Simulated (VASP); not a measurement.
# KMnF3 (Pm-3m) in VASP: notebook

KMnF3 is run at these levels: LDA; tasks: single point.

Program: VASP 6.6.1. These are calculated values, not measurements. Logs are shortened: lines on timing, memory, paths and dates and some standing lists are left out, and cuts for length are marked.

## Step 1: The cell of the first run

It takes space group Pm-3m (No. 221, cubic). The conventional cell has a = 4.187 Å, b = 4.187 Å, c = 4.187 Å, α = 90.00°, β = 90.00°, γ = 90.00°. Within 2.8 Å of F (site symmetry 4/mmm) lie 2 Mn at 2.09 Å. Within 3.9 Å of K (site symmetry m-3m) lie 12 F at 2.96 Å and 8 Mn at 3.63 Å. Within 2.8 Å of Mn (site symmetry m-3m) lie 6 F at 2.09 Å.

## Step 2: Single point, LDA

The input, INCAR:

```
SYSTEM = KMnF3
PREC = Accurate
ENCUT = 600
EDIFF = 1E-6
ISMEAR = -1
SIGMA = 0.05
LREAL = .FALSE.
LASPH = .TRUE.
NELM = 120
ALGO = Normal
ISIF = 2
LWAVE = .FALSE.
LCHARG = .FALSE.
NBANDS = 30
GGA_COMPAT = .FALSE.
```

The input, KPOINTS:

```
regular mesh
0
G
  5 5 5
  0 0 0
```

The input, POSCAR:

```
KMnF3
1.0
    4.1869000000      0.0000000000      0.0000000000
    0.0000000000      4.1869000000      0.0000000000
    0.0000000000      0.0000000000      4.1869000000
F K Mn
3 1 1
Direct
    0.5000000000      0.0000000000      0.0000000000
    0.0000000000      0.5000000000      0.0000000000
    0.0000000000      0.0000000000      0.5000000000
    0.5000000000      0.5000000000      0.5000000000
    0.0000000000      0.0000000000      0.0000000000
```

Potentials or basis: VASP PAW LDA potentials, release 64 (F, K_sv, Mn_pv).

Launch:

```
$ cat potpaw_LDA.64/F/POTCAR potpaw_LDA.64/K_sv/POTCAR potpaw_LDA.64/Mn_pv/POTCAR > POTCAR
$ mpirun -np 1 vasp_std > vasp.out
```

OUTCAR:

```text
SYSTEM = KMnF3
   PREC = Accurate
   ENCUT = 600
   EDIFF = 1E-6
   ISMEAR = -1
   LREAL = .FALSE.
   LASPH = .TRUE.
   NELM = 120
   ISIF = 2

 ion  position               nearest neighbor table
   1  0.500  0.000  0.000-   5 2.09   5 2.09
   2  0.000  0.500  0.000-   5 2.09   5 2.09
   3  0.000  0.000  0.500-   5 2.09   5 2.09
   4  0.500  0.500  0.500-
   5  0.000  0.000  0.000-   1 2.09   2 2.09   3 2.09   3 2.09   2 2.09   1 2.09

  LATTYP: Found a simple cubic cell.
 ALAT       =     4.1869000000

  Lattice vectors:

 A1 = (   4.1869000000,   0.0000000000,   0.0000000000)
 A2 = (   0.0000000000,   4.1869000000,   0.0000000000)
 A3 = (   0.0000000000,   0.0000000000,   4.1869000000)

Analysis of symmetry for initial positions (statically):
=====================================================================
 Subroutine PRICEL returns:
 Original cell was already a primitive cell.

 Routine SETGRP: Setting up the symmetry group for a
 simple cubic supercell.

 Subroutine GETGRP returns: Found 48 space group operations
 (whereof 48 operations were pure point group operations)
 out of a pool of 48 trial point group operations.

The static configuration has the point symmetry O_h .

Analysis of symmetry for dynamics (positions and initial velocities):
=====================================================================
 Subroutine PRICEL returns:
 Original cell was already a primitive cell.

 Routine SETGRP: Setting up the symmetry group for a
 simple cubic supercell.

 Subroutine GETGRP returns: Found 48 space group operations
 (whereof 48 operations were pure point group operations)
 out of a pool of 48 trial point group operations.

The dynamic configuration has the point symmetry O_h .

 Subroutine INISYM returns: Found 48 space group operations
 (whereof 48 operations are pure point group operations),
 and found     1 'primitive' translations

----------------------------------------------------------------------------------------

                                     Primitive cell

  volume of cell :      73.3969

  direct lattice vectors                    reciprocal lattice vectors
     4.186900000  0.000000000  0.000000000     0.238840192  0.000000000  0.000000000
     0.000000000  4.186900000  0.000000000     0.000000000  0.238840192  0.000000000
     0.000000000  0.000000000  4.186900000     0.000000000  0.000000000  0.238840192

  length of vectors
     4.186900000  4.186900000  4.186900000     0.238840192  0.238840192  0.238840192

  position of ions in fractional coordinates (direct lattice)
     0.500000000  0.000000000  0.000000000
     0.000000000  0.500000000  0.000000000
     0.000000000  0.000000000  0.500000000
     0.500000000  0.500000000  0.500000000
     0.000000000  0.000000000  0.000000000

  ion indices of the primitive-cell ions
   primitive index   ion index
                 1           1
                 2           2
                 3           3
                 4           4
                 5           5

----------------------------------------------------------------------------------------

 KPOINTS: regular mesh

Automatic generation of k-mesh.
 Grid dimensions read from file:
 generate k-points for:    5    5    5

 Generating k-lattice:

  Cartesian coordinates                     Fractional coordinates (reciprocal lattice)
     0.047768038  0.000000000  0.000000000     0.200000000  0.000000000  0.000000000
     0.000000000  0.047768038  0.000000000     0.000000000  0.200000000  0.000000000
     0.000000000  0.000000000  0.047768038     0.000000000  0.000000000  0.200000000

  Length of vectors
     0.047768038  0.047768038  0.047768038

  Shift w.r.t. Gamma in fractional coordinates (k-lattice)
     0.000000000  0.000000000  0.000000000

 Subroutine IBZKPT returns following result:
 ===========================================

 Found     10 irreducible k-points:

 Following reciprocal coordinates:
            Coordinates               Weight
  0.000000  0.000000  0.000000      1.000000
  0.200000  0.000000  0.000000      6.000000
  0.400000  0.000000  0.000000      6.000000
  0.200000  0.200000  0.000000     12.000000
  0.400000  0.200000  0.000000     24.000000
  0.400000  0.400000  0.000000     12.000000
  0.200000  0.200000  0.200000      8.000000
  0.400000  0.200000  0.200000     24.000000
  0.400000  0.400000  0.200000     24.000000
  0.400000  0.400000  0.400000      8.000000
   k-points           NKPTS =     10   k-points in BZ     NKDIM =     10   number of bands    NBANDS=     30
   number of dos      NEDOS =    301   number of ions     NIONS =      5
   total plane-waves  NPLWV =  46656
   dimension x,y,z NGX =    36 NGY =   36 NGZ =   36
   dimension x,y,z NGXF=    72 NGYF=   72 NGZF=   72
   ions per type =               3   1   1
   NGX,Y,Z   is equivalent  to a cutoff of  14.29, 14.29, 14.29 a.u.
   NGXF,Y,Z  is equivalent  to a cutoff of  28.59, 28.59, 28.59 a.u.
 SYSTEM =  KMnF3
   PREC   = accura    normal or accurate (medium, high low for compatibility)
   ISTART =      0    job   : 0-new  1-cont  2-samecut
   ICHARG =      2    charge: 1-file 2-atom 10-const
   ISPIN  =      1    spin polarized calculation?
   LNONCOLLINEAR =      F non collinear calculations
   LSORBIT =      F    spin-orbit coupling
   LASPH  =      T    aspherical Exc in radial PAW
   ENCUT  =  600.0 eV  44.10 Ry    6.64 a.u.   8.36  8.36  8.36*2*pi/ulx,y,z
   NELM   =    120;   NELMIN=  2; NELMDL= -5     # of ELM steps
   EDIFF  = 0.1E-05   stopping-criterion for ELM
   LREAL  =      F    real-space projection
   EDIFFG = 0.1E-04   stopping-criterion for IOM
   NSW    =      0    number of steps for IOM
   IBRION =     -1    ionic relax: 0-MD 1-quasi-New 2-CG
   NFREE  =      0    steps in history (QN), initial steepest desc. (CG)
   ISIF   =      2    stress and relaxation
   ISYM   =      2    0-nonsym 1-usesym 2-fastsym
   POTIM  = 0.5000    time-step for ionic-motion
   TEBEG  =    0.0;   TEEND  =   0.0 temperature during run
   PSTRESS=    0.0 pullay stress
   NELECT =      43.0000    total number of electrons
   NUPDOWN=      -1.0000    fix difference up-down
   EMIN   =  10.00;   EMAX   =-10.00  energy-range for DOS
   EFERMI =   0.00;   METHOD = LEGACY
   ISMEAR =    -1;   SIGMA  =   0.05  broadening in eV -4-tet -1-fermi 0-gaus
   EFERMI_NEDOS =   21; number of points for ismear=-14 and -15
   IALGO  =     38    algorithm
   IMIX   =      4    mixing-type and parameters
     AMIX     =   0.40;   BMIX     =  1.00
     AMIX_MAG =   1.60;   BMIX_MAG =  1.00
  volume/ion in A,a.u.               =      14.68        99.06
  Fermi-wavevector in a.u.,A,eV,Ry     =   1.369846  2.588633 25.531032  1.876478
  Thomas-Fermi vector in A             =   2.495685
   LORBIT       =      0    0 simple, 1 ext, 2 COOP (PROOUT), +10 PAW based schemes
   GGA     = CA    functional components
   LHFCALC =     F    Hartree Fock is set to
   AEXX    =    0.0000 exact exchange contribution
   IVDW    =     0    specifies the selected vdW correction
   LEPSILON=     F    determine dielectric tensor
   LRPA    =     F    only Hartree local field effects (RPA)
 non-spin polarized calculation
  energy-cutoff  :      600.00
  volume of cell :       73.40
 maximum number of plane-waves:      2473
 NGX is ok and might be reduce to    36
   NGX = 17   NGY = 17   NGZ = 17

 number of electron      43.0000042 magnetization

 Free energy of the ion-electron system (eV)
  ---------------------------------------------------
  ext. energy  EPLUGINS =         0.00000000
  ---------------------------------------------------
  free energy    TOTEN  =       -27.91592633 eV

  energy without entropy =      -27.82052519  energy(sigma->0) =      -27.86822576

 E-fermi :   2.4395     XC(G=0): -10.1873

 val. band max:        2.3900410297   @ k =   0.4000   0.2000   0.2000
 cond. band min:       2.4447698450   @ k =   0.2000   0.2000   0.0000
 fundamental gap:      0.0547288153
 Fermi energy:         2.4395238449

 k-point     1 :       0.0000    0.0000    0.0000
  band No.  band energies     occupation
      1     -45.2212      2.00000
      2     -45.2212      2.00000
      3     -45.2212      2.00000
      4     -27.5062      2.00000
      5     -21.7611      2.00000
      6     -21.3241      2.00000
[... 22 lines left out ...]
     29      10.1159      0.00000
     30      10.1159      0.00000

 k-point     2 :       0.2000    0.0000    0.0000
  band No.  band energies     occupation
      1     -45.2224      2.00000
      2     -45.2212      2.00000
      3     -45.2212      2.00000
      4     -27.5013      2.00000
      5     -21.7235      2.00000
      6     -21.3402      2.00000
[... 22 lines left out ...]
     29      10.0324      0.00000
     30      10.1396      0.00000

 k-point     3 :       0.4000    0.0000    0.0000
  band No.  band energies     occupation
      1     -45.2244      2.00000
      2     -45.2211      2.00000
      3     -45.2211      2.00000
      4     -27.4934      2.00000
      5     -21.6572      2.00000
      6     -21.3711      2.00000
[... 22 lines left out ...]
     29       9.9067      0.00000
     30      10.1801      0.00000

 k-point     4 :       0.2000    0.2000    0.0000
  band No.  band energies     occupation
      1     -45.2224      2.00000
      2     -45.2224      2.00000
      3     -45.2211      2.00000
      4     -27.4969      2.00000
      5     -21.6837      2.00000
      6     -21.3459      2.00000
[... 154 lines left out ...]
     29      10.0438      0.00000
     30      10.1878      0.00000

 k-point     9 :       0.4000    0.4000    0.2000
  band No.  band energies     occupation
      1     -45.2243      2.00000
      2     -45.2243      2.00000
      3     -45.2222      2.00000
      4     -27.4808      2.00000
      5     -21.4847      2.00000
      6     -21.3767      2.00000
[... 22 lines left out ...]
     29      10.2553      0.00000
     30      10.4390      0.00000

 k-point    10 :       0.4000    0.4000    0.4000
  band No.  band energies     occupation
      1     -45.2242      2.00000
      2     -45.2242      2.00000
      3     -45.2242      2.00000
      4     -27.4762      2.00000
      5     -21.4180      2.00000
      6     -21.3706      2.00000
[... 22 lines left out ...]
     29      10.5522      0.00000
     30      10.5522      0.00000

------------------------ aborting loop because EDIFF is reached ----------------------------------------

  FORCE on cell =-STRESS in cart. coord.  units (eV):
  Direction    XX          YY          ZZ          XY          YZ          ZX
  --------------------------------------------------------------------------------------
  -------------------------------------------------------------------------------------
  Total       -6.9212844     -6.9212844     -6.9212844     -0.0000000      0.0000000     -0.0000000
  in kB     -151.0843614   -151.0843614   -151.0843614     -0.0000000      0.0000000     -0.0000000
  external PRESSURE =    -151.0843614 kB  Pullay stress =       0.0000000 kB

 VOLUME and BASIS-vectors are now :
 -----------------------------------------------------------------------------
  energy-cutoff  :      600.00
  volume of cell :       73.40
      direct lattice vectors                 reciprocal lattice vectors
     4.186900000  0.000000000  0.000000000     0.238840192  0.000000000  0.000000000
     0.000000000  4.186900000  0.000000000     0.000000000  0.238840192  0.000000000
     0.000000000  0.000000000  4.186900000     0.000000000  0.000000000  0.238840192

 POSITION                                       TOTAL-FORCE (eV/Angst)
 -----------------------------------------------------------------------------------
      2.09345      0.00000      0.00000         0.000000      0.000000      0.000000
      0.00000      2.09345      0.00000         0.000000      0.000000      0.000000
      0.00000      0.00000      2.09345         0.000000      0.000000      0.000000
      2.09345      2.09345      2.09345         0.000000      0.000000      0.000000
      0.00000      0.00000      0.00000         0.000000      0.000000      0.000000
 -----------------------------------------------------------------------------------
    total drift:                                0.000000      0.000000     -0.000000

  FREE ENERGIE OF THE ION-ELECTRON SYSTEM (eV)
  ---------------------------------------------------
  free  energy   TOTEN  =       -27.9159263285 eV

  energy  without entropy=      -27.8205251911  energy(sigma->0) =      -27.86822576
```

Run time: 14 s. Hardware: 1 thread of Intel Xeon Platinum 8488C (Sapphire Rapids), shared host; peak memory 0.18 GiB.

Results:

```yaml
Free_energy: -27.9159 eV
Pressure: -15.1 GPa
```

Levels at points of the mesh, in eV from the Fermi level:
```csv
k point,band 20,band 21,band 22,band 23,band 24,band 25
"(0.00, 0.00, 0.00)",-0.62,-0.62,-0.62,-0.15,-0.15,1.53
```

Caveat: an odd number of electrons without spin polarisation forces a metal; a magnetic or distorted state may lie lower; the run has no spin polarisation; semilocal functionals often make such compounds metallic where correlation or magnetic order opens a gap, which also shifts bond lengths.

## Step 3: Single point, LDA

The input, INCAR:

```
PREC = Accurate
ENCUT = 600
EDIFF = 1E-6
ISMEAR = -1
SIGMA = 0.05
LREAL = F
LASPH = T
NELM = 120
ALGO = Normal
ISIF = 2
LWAVE = F
LCHARG = T
LELF = T
LVHAR = T
NBANDS = 30
GGA_COMPAT = F
```

The input, KPOINTS:

```
Automatic mesh
0
Gamma
  5 5 5
```

POSCAR is that of step 2.

Potentials or basis: VASP PAW LDA potentials, release 64 (F, K_sv, Mn_pv).

Launch:

```
$ cat potpaw_LDA.64/F/POTCAR potpaw_LDA.64/K_sv/POTCAR potpaw_LDA.64/Mn_pv/POTCAR > POTCAR
$ mpirun -np 1 vasp_std > vasp.out
```

OUTCAR:

```text
PREC = Accurate
   ENCUT = 600
   EDIFF = 1E-6
   ISMEAR = -1
   LREAL = F
   LASPH = T
   NELM = 120
   ISIF = 2

 ion  position               nearest neighbor table
   1  0.500  0.000  0.000-   5 2.09   5 2.09
   2  0.000  0.500  0.000-   5 2.09   5 2.09
   3  0.000  0.000  0.500-   5 2.09   5 2.09
   4  0.500  0.500  0.500-
   5  0.000  0.000  0.000-   1 2.09   2 2.09   3 2.09   3 2.09   2 2.09   1 2.09

  LATTYP: Found a simple cubic cell.
 ALAT       =     4.1869000000

  Lattice vectors:

 A1 = (   4.1869000000,   0.0000000000,   0.0000000000)
 A2 = (   0.0000000000,   4.1869000000,   0.0000000000)
 A3 = (   0.0000000000,   0.0000000000,   4.1869000000)

Analysis of symmetry for initial positions (statically):
=====================================================================
 Subroutine PRICEL returns:
 Original cell was already a primitive cell.

 Routine SETGRP: Setting up the symmetry group for a
 simple cubic supercell.

 Subroutine GETGRP returns: Found 48 space group operations
 (whereof 48 operations were pure point group operations)
 out of a pool of 48 trial point group operations.

[... 154 lines left out ...]

 val. band max:        2.3900410297   @ k =   0.4000   0.2000   0.2000
 cond. band min:       2.4447698450   @ k =   0.2000   0.2000   0.0000
 fundamental gap:      0.0547288153
 Fermi energy:         2.4395238449

 k-point     1 :       0.0000    0.0000    0.0000
  band No.  band energies     occupation
      1     -45.2212      2.00000
      2     -45.2212      2.00000
      3     -45.2212      2.00000
      4     -27.5062      2.00000
      5     -21.7611      2.00000
      6     -21.3241      2.00000
[... 319 lines left out ...]
     29      10.5522      0.00000
     30      10.5522      0.00000

------------------------ aborting loop because EDIFF is reached ----------------------------------------

  FORCE on cell =-STRESS in cart. coord.  units (eV):
  Direction    XX          YY          ZZ          XY          YZ          ZX
  --------------------------------------------------------------------------------------
  -------------------------------------------------------------------------------------
  Total       -6.9212844     -6.9212844     -6.9212844     -0.0000000      0.0000000     -0.0000000
  in kB     -151.0843614   -151.0843614   -151.0843614     -0.0000000      0.0000000     -0.0000000
  external PRESSURE =    -151.0843614 kB  Pullay stress =       0.0000000 kB

 VOLUME and BASIS-vectors are now :
 -----------------------------------------------------------------------------
  energy-cutoff  :      600.00
  volume of cell :       73.40
      direct lattice vectors                 reciprocal lattice vectors
     4.186900000  0.000000000  0.000000000     0.238840192  0.000000000  0.000000000
     0.000000000  4.186900000  0.000000000     0.000000000  0.238840192  0.000000000
     0.000000000  0.000000000  4.186900000     0.000000000  0.000000000  0.238840192

 POSITION                                       TOTAL-FORCE (eV/Angst)
 -----------------------------------------------------------------------------------
      2.09345      0.00000      0.00000         0.000000      0.000000      0.000000
      0.00000      2.09345      0.00000         0.000000      0.000000      0.000000
      0.00000      0.00000      2.09345         0.000000      0.000000      0.000000
      2.09345      2.09345      2.09345         0.000000      0.000000      0.000000
      0.00000      0.00000      0.00000         0.000000      0.000000      0.000000
 -----------------------------------------------------------------------------------
    total drift:                                0.000000      0.000000     -0.000000

  FREE ENERGIE OF THE ION-ELECTRON SYSTEM (eV)
  ---------------------------------------------------
  free  energy   TOTEN  =       -27.9159263285 eV

  energy  without entropy=      -27.8205251911  energy(sigma->0) =      -27.86822576
```

Run time: 15 s. Hardware: 1 thread of Intel Xeon Platinum 8488C (Sapphire Rapids), shared host; peak memory 0.18 GiB.

Results:

```yaml
Free_energy: -27.9159 eV
Pressure: -15.1 GPa
```

Levels at points of the mesh, in eV from the Fermi level:
```csv
k point,band 20,band 21,band 22,band 23,band 24,band 25
"(0.00, 0.00, 0.00)",-0.62,-0.62,-0.62,-0.15,-0.15,1.53
```

Caveat: an odd number of electrons without spin polarisation forces a metal; a magnetic or distorted state may lie lower; the run has no spin polarisation; semilocal functionals often make such compounds metallic where correlation or magnetic order opens a gap, which also shifts bond lengths.
